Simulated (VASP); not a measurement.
# Y (P6_3/mmc) in VASP: electric field gradients with r2SCAN+U

Aim: the electric field gradients of Y with r2SCAN+U.

Everything below comes from runs of VASP 6.6.1. Logs are shortened: lines on timing, memory, paths and dates and some standing lists are left out, and cuts for length are marked.

## (1) The cell of the first run

The structure is hexagonal, space group P6_3/mmc (No. 194). The conventional cell has a = 3.700 Å, b = 3.700 Å, c = 5.823 Å, α = 90.00°, β = 90.00°, γ = 120.00°. Within 4.7 Å of Y (site symmetry -6m2) lie 12 Y at 3.61 to 3.70 Å.

## (2) Electric field gradients, r2SCAN+U

POSCAR reads:

```
Y
1.0
    3.6995507901      0.0000000000      0.0000000000
   -1.8497753950      3.2039049668      0.0000000000
    0.0000000000      0.0000000000      5.8230323575
Y
2
Direct
    0.3333333333      0.6666666667      0.2500000000
    0.6666666667      0.3333333333      0.7500000000
```

INCAR.step1 reads:

```
SYSTEM = Y
ALGO = Normal ; EDIFF = 1E-4
ENCUT = 520 ; GGA = PE
ISMEAR = -1 ; LASPH = .True.
LCHARG = .False. ; LDAU = .True.
LDAUJ = 0 ; LDAUL = 2
LDAUTYPE = 2 ; LDAUU = 3
LMAXMIX = 4 ; LREAL = .False.
LWAVE = .True. ; NBANDS = 18
NELM = 150 ; PREC = Accurate
SIGMA = 0.08
```

INCAR.step2 reads:

```
SYSTEM = Y
ALGO = Normal ; EDIFF = 1E-8
ENCUT = 520 ; ISIF = 2
ISMEAR = -1 ; ISTART = 1
LASPH = .True. ; LCHARG = .False.
LDAU = .True. ; LDAUJ = 0
LDAUL = 2 ; LDAUPRINT = 1
LDAUTYPE = 2 ; LDAUU = 3
LEFG = .True. ; LMAXMIX = 4
LMIXTAU = .True. ; LREAL = .False.
LWAVE = .False. ; METAGGA = R2SCAN
NBANDS = 18 ; NELM = 150
PREC = Accurate ; SIGMA = 0.08
```

KPOINTS reads:

```
k-points
0
Gamma
  12 12 7
  0 0 0
```

Potentials or basis: VASP PAW PBE potentials, release 64 (Y_sv).

The run is started by

```console
$ cat potpaw_PBE.64/Y_sv/POTCAR > POTCAR
$ cp INCAR.step1 INCAR
$ mpirun -np 1 vasp_std > vasp.out
$ cp INCAR.step2 INCAR
$ mpirun -np 1 vasp_std > vasp.out
```

OUTCAR:

```text
SYSTEM = Y
   EDIFF = 1E-8
   ENCUT = 520
   ISIF = 2
   ISMEAR = -1
   ISTART = 1
   LASPH = .True.
   LREAL = .False.
   METAGGA = R2SCAN
   NELM = 150
   PREC = Accurate

 ion  position               nearest neighbor table
   1  0.333  0.667  0.250-   2 3.61   2 3.61   2 3.61   2 3.61   2 3.61   2 3.61
   2  0.667  0.333  0.750-   1 3.61   1 3.61   1 3.61   1 3.61   1 3.61   1 3.61

  LATTYP: Found a hexagonal cell.
 ALAT       =     3.6995507901
 C/A-ratio  =     1.5739836234

  Lattice vectors:

 A1 = (   3.6995507901,   0.0000000000,   0.0000000000)
 A2 = (  -1.8497753950,   3.2039049668,   0.0000000000)
 A3 = (   0.0000000000,   0.0000000000,   5.8230323575)

Analysis of symmetry for initial positions (statically):
=====================================================================
 Subroutine PRICEL returns:
 Original cell was already a primitive cell.

 Routine SETGRP: Setting up the symmetry group for a
 hexagonal supercell.

 Subroutine GETGRP returns: Found 24 space group operations
 (whereof 12 operations were pure point group operations)
 out of a pool of 24 trial point group operations.

The static configuration has the point symmetry D_3d.
 The point group associated with its full space group is D_6h.

Analysis of symmetry for dynamics (positions and initial velocities):
=====================================================================
 Subroutine PRICEL returns:
 Original cell was already a primitive cell.

 Routine SETGRP: Setting up the symmetry group for a
 hexagonal supercell.

 Subroutine GETGRP returns: Found 24 space group operations
 (whereof 12 operations were pure point group operations)
 out of a pool of 24 trial point group operations.

The dynamic configuration has the point symmetry D_3d.
 The point group associated with its full space group is D_6h.

 Subroutine INISYM returns: Found 24 space group operations
 (whereof 12 operations are pure point group operations),
 and found     1 'primitive' translations

----------------------------------------------------------------------------------------

                                     Primitive cell

  volume of cell :      69.0205

  direct lattice vectors                    reciprocal lattice vectors
     3.699550790  0.000000000  0.000000000     0.270303087  0.156059560  0.000000000
    -1.849775395  3.203904967  0.000000000     0.000000000  0.312119120  0.000000000
     0.000000000  0.000000000  5.823032357     0.000000000  0.000000000  0.171731830

  length of vectors
     3.699550790  3.699550790  5.823032357     0.312119120  0.312119120  0.171731830

  position of ions in fractional coordinates (direct lattice)
     0.333333333  0.666666667  0.250000000
     0.666666667  0.333333333  0.750000000

  ion indices of the primitive-cell ions
   primitive index   ion index
                 1           1
                 2           2

----------------------------------------------------------------------------------------

 KPOINTS: k-points

Automatic generation of k-mesh.
 Grid dimensions read from file:
 generate k-points for:   12   12    7

 Generating k-lattice:

  Cartesian coordinates                     Fractional coordinates (reciprocal lattice)
     0.022525257  0.013004963  0.000000000     0.083333333 -0.000000000  0.000000000
     0.000000000  0.026009927  0.000000000     0.000000000  0.083333333  0.000000000
     0.000000000  0.000000000  0.024533119     0.000000000  0.000000000  0.142857143

  Length of vectors
     0.026009927  0.026009927  0.024533119

  Shift w.r.t. Gamma in fractional coordinates (k-lattice)
     0.000000000  0.000000000  0.000000000

 Subroutine IBZKPT returns following result:
 ===========================================

 Found     76 irreducible k-points:

 Following reciprocal coordinates:
            Coordinates               Weight
  0.000000  0.000000  0.000000      1.000000
  0.083333 -0.000000  0.000000      6.000000
[... 80 lines left out ...]
 NGX is ok and might be reduce to    28

atom =   1  type =  1  l = 2

 onsite density matrix

spin component  1

  0.0678  0.0000 -0.0000 -0.0000  0.0000
  0.0000  0.0682 -0.0000  0.0000  0.0000
 -0.0000 -0.0000  0.0759  0.0000 -0.0000
 -0.0000  0.0000  0.0000  0.0682  0.0000
  0.0000  0.0000 -0.0000  0.0000  0.0678

spin component  2

  0.0678  0.0000 -0.0000 -0.0000  0.0000
  0.0000  0.0682 -0.0000  0.0000  0.0000
 -0.0000 -0.0000  0.0759  0.0000 -0.0000
 -0.0000  0.0000  0.0000  0.0682  0.0000
  0.0000  0.0000 -0.0000  0.0000  0.0678

 occupancies and eigenvectors

  o =  0.0678  v =  0.9867 -0.0000  0.0000  0.0000 -0.1626  0.0000  0.0000  0.0000  0.0000  0.0000      0.0000  0.0000  0.0000  0.0000  0.0000  0.0000  0.0000  0.0000  0.0000  0.0000
  o =  0.0678  v =  0.0000  0.0000  0.0000  0.0000  0.0000  0.9867 -0.0000  0.0000  0.0000 -0.1626      0.0000  0.0000  0.0000  0.0000  0.0000  0.0000  0.0000  0.0000  0.0000  0.0000
  o =  0.0678  v =  0.1626 -0.0000  0.0000 -0.0000  0.9867  0.0000  0.0000  0.0000  0.0000  0.0000      0.0000  0.0000  0.0000  0.0000  0.0000  0.0000  0.0000  0.0000  0.0000  0.0000
  o =  0.0678  v =  0.0000  0.0000  0.0000  0.0000  0.0000  0.1626 -0.0000  0.0000 -0.0000  0.9867      0.0000  0.0000  0.0000  0.0000  0.0000  0.0000  0.0000  0.0000  0.0000  0.0000
  o =  0.0682  v = -0.0000 -0.8149 -0.0000  0.5796  0.0000  0.0000  0.0000  0.0000  0.0000  0.0000      0.0000  0.0000  0.0000  0.0000  0.0000  0.0000  0.0000  0.0000  0.0000  0.0000
  o =  0.0682  v =  0.0000  0.0000  0.0000  0.0000  0.0000 -0.0000 -0.8149 -0.0000  0.5796  0.0000      0.0000  0.0000  0.0000  0.0000  0.0000  0.0000  0.0000  0.0000  0.0000  0.0000
  o =  0.0682  v = -0.0000 -0.5796 -0.0000 -0.8149 -0.0000  0.0000  0.0000  0.0000  0.0000  0.0000      0.0000  0.0000  0.0000  0.0000  0.0000  0.0000  0.0000  0.0000  0.0000  0.0000
  o =  0.0682  v =  0.0000  0.0000  0.0000  0.0000  0.0000 -0.0000 -0.5796 -0.0000 -0.8149 -0.0000      0.0000  0.0000  0.0000  0.0000  0.0000  0.0000  0.0000  0.0000  0.0000  0.0000
  o =  0.0759  v =  0.0000  0.0000  0.0000  0.0000  0.0000 -0.0000 -0.0000  1.0000  0.0000 -0.0000      0.0000  0.0000  0.0000  0.0000  0.0000  0.0000  0.0000  0.0000  0.0000  0.0000
  o =  0.0759  v = -0.0000 -0.0000  1.0000  0.0000 -0.0000  0.0000  0.0000  0.0000  0.0000  0.0000      0.0000  0.0000  0.0000  0.0000  0.0000  0.0000  0.0000  0.0000  0.0000  0.0000

atom =   2  type =  1  l = 2

 onsite density matrix

spin component  1

  0.0678  0.0000 -0.0000  0.0000  0.0000
  0.0000  0.0682 -0.0000  0.0000 -0.0000
 -0.0000 -0.0000  0.0759 -0.0000 -0.0000
  0.0000  0.0000 -0.0000  0.0682  0.0000
  0.0000 -0.0000 -0.0000  0.0000  0.0678

spin component  2

  0.0678  0.0000 -0.0000  0.0000  0.0000
  0.0000  0.0682 -0.0000  0.0000 -0.0000
 -0.0000 -0.0000  0.0759 -0.0000 -0.0000
  0.0000  0.0000 -0.0000  0.0682  0.0000
  0.0000 -0.0000 -0.0000  0.0000  0.0678

 occupancies and eigenvectors

  o =  0.0678  v =  0.9976 -0.0000  0.0000 -0.0000 -0.0688  0.0000  0.0000  0.0000  0.0000  0.0000      0.0000  0.0000  0.0000  0.0000  0.0000  0.0000  0.0000  0.0000  0.0000  0.0000
  o =  0.0678  v =  0.0000  0.0000  0.0000  0.0000  0.0000  0.9976 -0.0000  0.0000 -0.0000 -0.0688      0.0000  0.0000  0.0000  0.0000  0.0000  0.0000  0.0000  0.0000  0.0000  0.0000
  o =  0.0678  v = -0.0688 -0.0000 -0.0000  0.0000 -0.9976  0.0000  0.0000  0.0000  0.0000  0.0000      0.0000  0.0000  0.0000  0.0000  0.0000  0.0000  0.0000  0.0000  0.0000  0.0000
  o =  0.0678  v =  0.0000  0.0000  0.0000  0.0000  0.0000 -0.0688 -0.0000 -0.0000  0.0000 -0.9976      0.0000  0.0000  0.0000  0.0000  0.0000  0.0000  0.0000  0.0000  0.0000  0.0000
  o =  0.0682  v =  0.0000  0.8149  0.0000 -0.5795 -0.0000  0.0000  0.0000  0.0000  0.0000  0.0000      0.0000  0.0000  0.0000  0.0000  0.0000  0.0000  0.0000  0.0000  0.0000  0.0000
  o =  0.0682  v =  0.0000  0.0000  0.0000  0.0000  0.0000  0.0000  0.8149  0.0000 -0.5795 -0.0000      0.0000  0.0000  0.0000  0.0000  0.0000  0.0000  0.0000  0.0000  0.0000  0.0000
  o =  0.0682  v =  0.0000  0.5795  0.0000  0.8149  0.0000  0.0000  0.0000  0.0000  0.0000  0.0000      0.0000  0.0000  0.0000  0.0000  0.0000  0.0000  0.0000  0.0000  0.0000  0.0000
  o =  0.0682  v =  0.0000  0.0000  0.0000  0.0000  0.0000  0.0000  0.5795  0.0000  0.8149  0.0000      0.0000  0.0000  0.0000  0.0000  0.0000  0.0000  0.0000  0.0000  0.0000  0.0000
  o =  0.0759  v =  0.0000  0.0000  0.0000  0.0000  0.0000  0.0000  0.0000 -1.0000  0.0000  0.0000      0.0000  0.0000  0.0000  0.0000  0.0000  0.0000  0.0000  0.0000  0.0000  0.0000
  o =  0.0759  v =  0.0000  0.0000 -1.0000  0.0000  0.0000  0.0000  0.0000  0.0000  0.0000  0.0000      0.0000  0.0000  0.0000  0.0000  0.0000  0.0000  0.0000  0.0000  0.0000  0.0000

 number of electron      22.0000000 magnetization

 Free energy of the ion-electron system (eV)
  ---------------------------------------------------
  ext. energy  EPLUGINS =         0.00000000
  ---------------------------------------------------
  free energy    TOTEN  =       -38.43515467 eV

  energy without entropy =      -38.35372826  energy(sigma->0) =      -38.39444146

 E-fermi :   3.1994     XC(G=0):  -9.9023

 val. band max:        3.1824627277   @ k =   0.2500   0.1667   0.1429
 cond. band min:       3.2016308522   @ k =   0.5000  -0.0000   0.4286
 fundamental gap:      0.0191681245
 Fermi energy:         3.1994483851

 k-point     1 :       0.0000    0.0000    0.0000
  band No.  band energies     occupation
      1     -41.8048      2.00000
      2     -41.7427      2.00000
      3     -21.3425      2.00000
      4     -20.9180      2.00000
      5     -20.9180      2.00000
      6     -20.8422      2.00000
[... 481 lines left out ...]
      5     -21.0930      2.00000
      6     -20.9897      2.00000
[... 10 lines left out ...]
     17       7.6345      0.00000
     18       7.9887      0.00000

 [... further k-points ...]
[... 5 lines left out ...]
  --------------------------------------------------------------------------------------
  -------------------------------------------------------------------------------------
  Total        1.7590562      1.7590562      1.9566234      0.0000000      0.0000000      0.0000000
  in kB       40.8331116     40.8331116     45.4192539      0.0000000      0.0000000      0.0000000
  external PRESSURE =      42.3618257 kB  Pullay stress =       0.0000000 kB

 VOLUME and BASIS-vectors are now :
 -----------------------------------------------------------------------------
  energy-cutoff  :      520.00
  volume of cell :       69.02
      direct lattice vectors                 reciprocal lattice vectors
     3.699550790  0.000000000  0.000000000     0.270303087  0.156059560  0.000000000
    -1.849775395  3.203904967  0.000000000     0.000000000  0.312119120  0.000000000
     0.000000000  0.000000000  5.823032357     0.000000000  0.000000000  0.171731830

 POSITION                                       TOTAL-FORCE (eV/Angst)
 -----------------------------------------------------------------------------------
     -0.00000      2.13594      1.45576         0.000000     -0.000000      0.000000
      1.84978      1.06797      4.36727        -0.000000      0.000000      0.000000
 -----------------------------------------------------------------------------------
    total drift:                               -0.000000      0.000000     -0.000000

  FREE ENERGIE OF THE ION-ELECTRON SYSTEM (eV)
  ---------------------------------------------------
  free  energy   TOTEN  =       -38.4351546661 eV

  energy  without entropy=      -38.3537282575  energy(sigma->0) =      -38.39444146

 Electric field gradients (V/A^2)
---------------------------------------------------------------------
 ion       V_xx      V_yy      V_zz      V_xy      V_xz      V_yz
---------------------------------------------------------------------
   1     -10.364   -10.364    20.728    -0.000     0.000    -0.000
   2     -10.364   -10.364    20.728    -0.000    -0.000     0.000
---------------------------------------------------------------------

 Electric field gradients after diagonalization (V/A^2)
 (convention: |V_zz| > |V_xx| > |V_yy|)
----------------------------------------------------------------------
 ion       V_xx      V_yy      V_zz     asymmetry (V_yy - V_xx)/ V_zz
----------------------------------------------------------------------
   1     -10.364   -10.364    20.728       0.000
   2     -10.364   -10.364    20.728       0.000
----------------------------------------------------------------------

           NMR quadrupolar parameters

 Cq : quadrupolar parameter    Cq=e*Q*V_zz/h
 eta: asymmetry parameters     (V_yy - V_xx)/ V_zz
 Q  : nuclear electric quadrupole moment in mb (millibarn)
----------------------------------------------------------------------
 ion       Cq(MHz)       eta       Q (mb)
----------------------------------------------------------------------
   1       0.050       0.000       1.000
   2       0.050       0.000       1.000
----------------------------------------------------------------------
```

Wall time 11 min (1 thread of Oxide Virtual Turin-like, shared host); peak memory 0.23 GiB.

Results:

```yaml
Free_energy: -38.4352 eV
Pressure: 4.2 GPa
Band_gap_on_the_k_mesh: zero (bands 11 and 12 overlap by 1.38 eV)
Largest_electric_field_gradient_by_atom: Y +20.7 V/Å²
```

Stress tensor (GPa, compression positive):
```
4.08 0.00 0.00
0.00 4.08 0.00
0.00 0.00 4.54
```

Electric field gradients, principal values (V/Å²):
| atom | least | middle | greatest (by size) |
| --- | --- | --- | --- |
| 1 Y | -10.364 | -10.364 | 20.728 |
| 2 Y | -10.364 | -10.364 | 20.728 |

Eigenvalues of the final occupation matrices:
| site | spin | trace | eigenvalues |
| --- | --- | --- | --- |
| site 1 d | 1 | 0.35 | 0.07 0.07 0.07 0.07 0.08 |
| site 1 d | 2 | 0.35 | 0.07 0.07 0.07 0.07 0.08 |
| site 2 d | 1 | 0.35 | 0.07 0.07 0.07 0.07 0.08 |
| site 2 d | 2 | 0.35 | 0.07 0.07 0.07 0.07 0.08 |

Caveat: the cell stands under pressure; without QUAD_EFG the Cq values of the log hold for a quadrupole moment of 1 mb, not for the nuclei; the PAW data sets were made with another functional, which shifts forces and pressure a little; U without spin polarisation on a metal has little footing; the U is typed as a test and isn't derived for this compound.
